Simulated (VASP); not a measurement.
# Sc (Im-3m) in VASP: further runs

The runs below take Sc through single point, with r2SCAN.

All numbers are computed with VASP 6.6.1; they aren't measurements. Logs are shortened: lines on timing, memory, paths and dates and some standing lists are left out, and cuts for length are marked.

## 1. The cell of the first run

Symmetry: Im-3m, No. 229, cubic system. Conventional cell: a = 3.740 Å, b = 3.740 Å, c = 3.740 Å, α = 90.00°, β = 90.00°, γ = 90.00°. Sc (site symmetry m-3m) has 14 Sc at 3.24 to 3.74 Å within 4.3 Å.

This isn't the form of Sc at room conditions, which is hcp.

## 2. Single point, r2SCAN (26.16 Å³/atom)

POSCAR reads:

```
Sc
1.0
   -1.8700197061      1.8700197061      1.8700197061
    1.8700197061     -1.8700197061      1.8700197061
    1.8700197061      1.8700197061     -1.8700197061
Sc
1
Direct
    0.0000000000      0.0000000000      0.0000000000
```

INCAR.step1 reads:

```
SYSTEM = Sc
PREC     = Accurate       ! precision mode
ENCUT    = 550            ! plane-wave cutoff, eV
ISMEAR   = -1             ! smearing method
SIGMA    = 0.1            ! smearing width, eV
LREAL    = .False.        ! projectors in reciprocal space
LASPH    = .True.         ! aspherical terms in the spheres
NELM     = 120            ! most SCF steps
NBANDS   = 12             ! bands
GGA      = PE             ! functional
ALGO     = Normal         ! electronic algorithm
EDIFF    = 1E-5           ! SCF threshold, eV
LWAVE    = .True.         ! write WAVECAR
LCHARG   = .False.        ! write CHGCAR
GGA_COMPAT= .False.
```

INCAR.step2 reads:

```
SYSTEM = Sc
PREC     = Accurate       ! precision mode
ENCUT    = 550            ! plane-wave cutoff, eV
EDIFF    = 1E-6           ! SCF threshold, eV
ISMEAR   = -1             ! smearing method
SIGMA    = 0.1            ! smearing width, eV
LREAL    = .False.        ! projectors in reciprocal space
LASPH    = .True.         ! aspherical terms in the spheres
NELM     = 120            ! most SCF steps
ALGO     = Normal         ! electronic algorithm
ISIF     = 2              ! what is computed and relaxed
LWAVE    = .False.        ! write WAVECAR
LCHARG   = .False.        ! write CHGCAR
METAGGA  = R2SCAN         ! meta-GGA
LMIXTAU  = .True.       
NBANDS   = 12             ! bands
ISTART   = 1            
GGA_COMPAT= .False.
```

KPOINTS reads:

```
regular mesh
0
Gamma
  14 14 14
  0 0 0
```

Potentials or basis: VASP PAW PBE potentials, release 64 (Sc_sv).

The run is started by

```console
$ cat potpaw_PBE.64/Sc_sv/POTCAR > POTCAR
$ cp INCAR.step1 INCAR
$ mpirun -np 1 vasp_std > vasp.out
$ cp INCAR.step2 INCAR
$ mpirun -np 1 vasp_std > vasp.out
```

OUTCAR:

```text
SYSTEM = Sc
   PREC = Accurate
   ENCUT = 550
   EDIFF = 1E-6
   ISMEAR = -1
   LREAL = .False.
   LASPH = .True.
   NELM = 120
   ISIF = 2
   METAGGA = R2SCAN
   ISTART = 1

 ion  position               nearest neighbor table
   1  0.000  0.000  0.000-

  LATTYP: Found a body centered cubic cell.
 ALAT       =     3.7400394122

  Lattice vectors:

 A1 = (  -1.8700197061,   1.8700197061,   1.8700197061)
 A2 = (   1.8700197061,  -1.8700197061,   1.8700197061)
 A3 = (   1.8700197061,   1.8700197061,  -1.8700197061)

Analysis of symmetry for initial positions (statically):
=====================================================================
 Subroutine PRICEL returns:
 Original cell was already a primitive cell.

 Routine SETGRP: Setting up the symmetry group for a
 body centered cubic supercell.

 Subroutine GETGRP returns: Found 48 space group operations
 (whereof 48 operations were pure point group operations)
 out of a pool of 48 trial point group operations.

The static configuration has the point symmetry O_h .

Analysis of symmetry for dynamics (positions and initial velocities):
=====================================================================
 Subroutine PRICEL returns:
 Original cell was already a primitive cell.

 Routine SETGRP: Setting up the symmetry group for a
 body centered cubic supercell.

 Subroutine GETGRP returns: Found 48 space group operations
 (whereof 48 operations were pure point group operations)
 out of a pool of 48 trial point group operations.

The dynamic configuration has the point symmetry O_h .

 Subroutine INISYM returns: Found 48 space group operations
 (whereof 48 operations are pure point group operations),
 and found     1 'primitive' translations

----------------------------------------------------------------------------------------

                                     Primitive cell

  volume of cell :      26.1576

  direct lattice vectors                    reciprocal lattice vectors
    -1.870019706  1.870019706  1.870019706     0.000000000  0.267376862  0.267376862
     1.870019706 -1.870019706  1.870019706     0.267376862  0.000000000  0.267376862
     1.870019706  1.870019706 -1.870019706     0.267376862  0.267376862  0.000000000

  length of vectors
     3.238969142  3.238969142  3.238969142     0.378127984  0.378127984  0.378127984

  position of ions in fractional coordinates (direct lattice)
     0.000000000  0.000000000  0.000000000

  ion indices of the primitive-cell ions
   primitive index   ion index
                 1           1

----------------------------------------------------------------------------------------

 KPOINTS: regular mesh

Automatic generation of k-mesh.
 Grid dimensions read from file:
 generate k-points for:   14   14   14

 Generating k-lattice:

  Cartesian coordinates                     Fractional coordinates (reciprocal lattice)
     0.000000000  0.019098347  0.019098347     0.071428571  0.000000000  0.000000000
     0.019098347  0.000000000  0.019098347     0.000000000  0.071428571  0.000000000
     0.019098347  0.019098347  0.000000000     0.000000000  0.000000000  0.071428571

  Length of vectors
     0.027009142  0.027009142  0.027009142

  Shift w.r.t. Gamma in fractional coordinates (k-lattice)
     0.000000000  0.000000000  0.000000000

 Subroutine IBZKPT returns following result:
 ===========================================

 Found    104 irreducible k-points:

 Following reciprocal coordinates:
            Coordinates               Weight
  0.000000  0.000000  0.000000      1.000000
  0.071429  0.000000  0.000000     12.000000
  0.142857  0.000000  0.000000     12.000000
  0.214286  0.000000  0.000000     12.000000
  0.285714  0.000000  0.000000     12.000000
  0.357143  0.000000  0.000000     12.000000
[... 16 lines left out ...]
  0.285714  0.285714  0.000000     24.000000
  0.357143  0.285714  0.000000     24.000000
 [... further k-points ...]
   k-points           NKPTS =    104   k-points in BZ     NKDIM =    104   number of bands    NBANDS=     12
   number of dos      NEDOS =    301   number of ions     NIONS =      1
   total plane-waves  NPLWV =  21952
   dimension x,y,z NGX =    28 NGY =   28 NGZ =   28
   dimension x,y,z NGXF=    56 NGYF=   56 NGZF=   56
   ions per type =               1
   NGX,Y,Z   is equivalent  to a cutoff of  14.37, 14.37, 14.37 a.u.
   NGXF,Y,Z  is equivalent  to a cutoff of  28.74, 28.74, 28.74 a.u.
 SYSTEM =  Sc
   PREC   = accura    normal or accurate (medium, high low for compatibility)
   ISTART =      1    job   : 0-new  1-cont  2-samecut
   ICHARG =      0    charge: 1-file 2-atom 10-const
   ISPIN  =      1    spin polarized calculation?
   LNONCOLLINEAR =      F non collinear calculations
   LSORBIT =      F    spin-orbit coupling
   LASPH  =      T    aspherical Exc in radial PAW
   ENCUT  =  550.0 eV  40.42 Ry    6.36 a.u.   6.19  6.19  6.19*2*pi/ulx,y,z
   NELM   =    120;   NELMIN=  2; NELMDL=  0     # of ELM steps
   EDIFF  = 0.1E-05   stopping-criterion for ELM
   LREAL  =      F    real-space projection
   EDIFFG = 0.1E-04   stopping-criterion for IOM
   NSW    =      0    number of steps for IOM
   IBRION =     -1    ionic relax: 0-MD 1-quasi-New 2-CG
   NFREE  =      0    steps in history (QN), initial steepest desc. (CG)
   ISIF   =      2    stress and relaxation
   ISYM   =      2    0-nonsym 1-usesym 2-fastsym
   POTIM  = 0.5000    time-step for ionic-motion
   TEBEG  =    0.0;   TEEND  =   0.0 temperature during run
   PSTRESS=    0.0 pullay stress
   NELECT =      11.0000    total number of electrons
   NUPDOWN=      -1.0000    fix difference up-down
   EMIN   =  10.00;   EMAX   =-10.00  energy-range for DOS
   EFERMI =   0.00;   METHOD = LEGACY
   ISMEAR =    -1;   SIGMA  =   0.10  broadening in eV -4-tet -1-fermi 0-gaus
   EFERMI_NEDOS =   21; number of points for ismear=-14 and -15
   IALGO  =     38    algorithm
   IMIX   =      4    mixing-type and parameters
     AMIX     =   0.40;   BMIX     =  1.00
     AMIX_MAG =   1.60;   BMIX_MAG =  1.00
  volume/ion in A,a.u.               =      26.16       176.52
  Fermi-wavevector in a.u.,A,eV,Ry     =   1.226515  2.317777 20.467777  1.504339
  Thomas-Fermi vector in A             =   2.361513
   LORBIT       =      0    0 simple, 1 ext, 2 COOP (PROOUT), +10 PAW based schemes
   METAGGA = R2SCAN    functional components
   LHFCALC =     F    Hartree Fock is set to
   AEXX    =    0.0000 exact exchange contribution
   IVDW    =     0    specifies the selected vdW correction
   LEPSILON=     F    determine dielectric tensor
   LRPA    =     F    only Hartree local field effects (RPA)
 non-spin polarized calculation
  energy-cutoff  :      550.00
  volume of cell :       26.16
 maximum number of plane-waves:       784
 NGX is ok and might be reduce to    28

 number of electron      11.0000000 magnetization

 Free energy of the ion-electron system (eV)
  ---------------------------------------------------
  ext. energy  EPLUGINS =         0.00000000
  ---------------------------------------------------
  free energy    TOTEN  =       -11.31121126 eV

  energy without entropy =      -11.23935619  energy(sigma->0) =      -11.27528372

 E-fermi :   3.4788     XC(G=0): -10.3458

 val. band max:        3.4756974948   @ k =   0.3571   0.2857   0.0000
 cond. band min:       3.5054223838   @ k =  -0.3571  -0.3571   0.0714
 fundamental gap:      0.0297248890
 Fermi energy:         3.4788108977

 k-point     1 :       0.0000    0.0000    0.0000
  band No.  band energies     occupation
      1     -48.4036      2.00000
      2     -25.8604      2.00000
      3     -25.8604      2.00000
      4     -25.8604      2.00000
      5      -1.9877      2.00000
      6       5.1143      0.00000
      7       5.1143      0.00000
      8       5.1143      0.00000
      9       6.3700      0.00000
     10       6.3700      0.00000
     11      17.7776      0.00000
     12      17.7776      0.00000

 k-point     2 :       0.0714    0.0000    0.0000
  band No.  band energies     occupation
      1     -48.4011      2.00000
      2     -25.8772      2.00000
      3     -25.8657      2.00000
      4     -25.8604      2.00000
      5      -1.8517      2.00000
      6       5.0468      0.00000
      7       5.0852      0.00000
      8       5.2096      0.00000
      9       6.2941      0.00000
     10       6.3736      0.00000
     11      17.4875      0.00000
     12      17.7389      0.00000

 k-point     3 :       0.1429    0.0000    0.0000
  band No.  band energies     occupation
      1     -48.3941      2.00000
      2     -25.9242      2.00000
      3     -25.8804      2.00000
      4     -25.8606      2.00000
      5      -1.4541      2.00000
      6       4.8645      0.00000
      7       4.9444      0.00000
      8       5.4873      0.00000
      9       6.1633      0.00000
     10       6.3888      0.00000
     11      16.5819      0.00000
     12      17.4159      0.00000
[... 286 lines left out ...]
 k-point    23 :       0.2857    0.2857    0.0000
  band No.  band energies     occupation
      1     -48.3487      2.00000
      2     -26.1241      2.00000
      3     -26.0350      2.00000
      4     -25.8986      2.00000
      5       2.5297      1.99985
      6       3.2634      1.79204
      7       3.7094      0.18122
      8       6.3882      0.00000
      9       6.6688      0.00000
     10       8.7077      0.00000
     11      10.8074      0.00000
     12      11.0533      0.00000

 k-point    24 :       0.3571    0.2857    0.0000
  band No.  band energies     occupation
      1     -48.3471      2.00000
      2     -26.1110      2.00000
      3     -26.0597      2.00000
      4     -25.9003      2.00000
      5       2.9162      1.99282
      6       3.2132      1.86877
      7       3.4757      1.01557
      8       6.4745      0.00000
      9       6.6472      0.00000
     10       9.3068      0.00000
     11      10.1086      0.00000
     12      10.7188      0.00000

 [... further k-points ...]

------------------------ aborting loop because EDIFF is reached ----------------------------------------

  FORCE on cell =-STRESS in cart. coord.  units (eV):
  Direction    XX          YY          ZZ          XY          YZ          ZX
  --------------------------------------------------------------------------------------
  -------------------------------------------------------------------------------------
  Total       -0.3016736     -0.3016736     -0.3016736      0.0000000      0.0000000      0.0000000
  in kB      -18.4777599    -18.4777599    -18.4777599      0.0000000      0.0000000      0.0000000
  external PRESSURE =     -18.4777599 kB  Pullay stress =       0.0000000 kB

 VOLUME and BASIS-vectors are now :
 -----------------------------------------------------------------------------
  energy-cutoff  :      550.00
  volume of cell :       26.16
      direct lattice vectors                 reciprocal lattice vectors
    -1.870019706  1.870019706  1.870019706     0.000000000  0.267376862  0.267376862
     1.870019706 -1.870019706  1.870019706     0.267376862  0.000000000  0.267376862
     1.870019706  1.870019706 -1.870019706     0.267376862  0.267376862  0.000000000

 POSITION                                       TOTAL-FORCE (eV/Angst)
 -----------------------------------------------------------------------------------
      0.00000      0.00000      0.00000        -0.000000      0.000000      0.000000
 -----------------------------------------------------------------------------------
    total drift:                                0.000000     -0.000000     -0.000000

  FREE ENERGIE OF THE ION-ELECTRON SYSTEM (eV)
  ---------------------------------------------------
  free  energy   TOTEN  =       -11.3112112571 eV

  energy  without entropy=      -11.2393561919  energy(sigma->0) =      -11.27528372
```

Run time: 2.3 min. Hardware: 1 thread of Intel Xeon 8481C, shared host; peak memory 0.18 GiB.

What came out:

```yaml
Free_energy: -11.3112 eV
Pressure: -1.8 GPa
Band_gap_on_the_k_mesh: zero (an odd number of electrons rules out a gap without spin polarisation)
```

Caveat: the PAW data sets were made with another functional, which shifts forces and pressure a little.

## 3. Single point, r2SCAN (27.16 Å³/atom)

This run uses another cell than the first one, of 27.16 Å³/atom.

POSCAR reads:

```
Sc
1.0
   -1.8936933548      1.8936933548      1.8936933548
    1.8936933548     -1.8936933548      1.8936933548
    1.8936933548      1.8936933548     -1.8936933548
Sc
1
Direct
    0.0000000000      0.0000000000      0.0000000000
```

INCAR.step1 reads:

```
SYSTEM = Sc
ALGO = Normal
EDIFF = 1E-5
ENCUT = 550
GGA = PE
GGA_COMPAT = .False.
ISMEAR = -1
LASPH = .True.
LCHARG = .False.
LREAL = .False.
LWAVE = .True.
NBANDS = 12
NELM = 120
PREC = Accurate
SIGMA = 0.1
```

INCAR.step2 reads:

```
SYSTEM = Sc
ALGO = Normal
EDIFF = 1E-6
ENCUT = 550
GGA_COMPAT = .False.
ISIF = 2
ISMEAR = -1
ISTART = 1
LASPH = .True.
LCHARG = .True.
LELF = .True.
LMIXTAU = .True.
LREAL = .False.
LVHAR = .True.
LWAVE = .False.
METAGGA = R2SCAN
NBANDS = 12
NELM = 120
PREC = Accurate
SIGMA = 0.1
```

KPOINTS reads:

```
k-points
0
Gamma
  14 14 14
  0 0 0
```

Potentials or basis: VASP PAW PBE potentials, release 64 (Sc_sv).

The run is started by

```console
$ cat potpaw_PBE.64/Sc_sv/POTCAR > POTCAR
$ cp INCAR.step1 INCAR
$ mpirun -np 1 vasp_std > vasp.out
$ cp INCAR.step2 INCAR
$ mpirun -np 1 vasp_std > vasp.out
```

It took 2.5 min on 1 thread of Intel Xeon 8481C, shared host; peak memory 0.19 GiB.

It converged, with:

| Item | Value |
| --- | --- |
| Free energy | -11.2943 eV |
| Pressure | -3.5 GPa |
| Band gap on the k mesh | zero (an odd number of electrons rules out a gap without spin polarisation) |

Levels at points of the mesh, in eV from the Fermi level:
| k point | band 2 | band 3 | band 4 | band 5 | band 6 | band 7 | band 8 | band 9 |
| --- | --- | --- | --- | --- | --- | --- | --- | --- |
| (0.00, 0.00, 0.00) | -29.46 | -29.46 | -29.46 | -5.38 | 1.58 | 1.58 | 1.58 | 2.78 |
| (0.50, 0.00, 0.00) | -29.75 | -29.55 | -29.46 | -1.69 | 0.14 | 0.47 | 2.77 | 3.05 |
| (0.50, 0.50, 0.50) | -29.66 | -29.66 | -29.66 | -1.09 | -1.09 | 3.73 | 3.73 | 3.73 |

Caveat: the cell stands under tension; the PAW data sets were made with another functional, which shifts forces and pressure a little.

The gap in the log of VASP goes by the Fermi energy; the results here count the filled bands.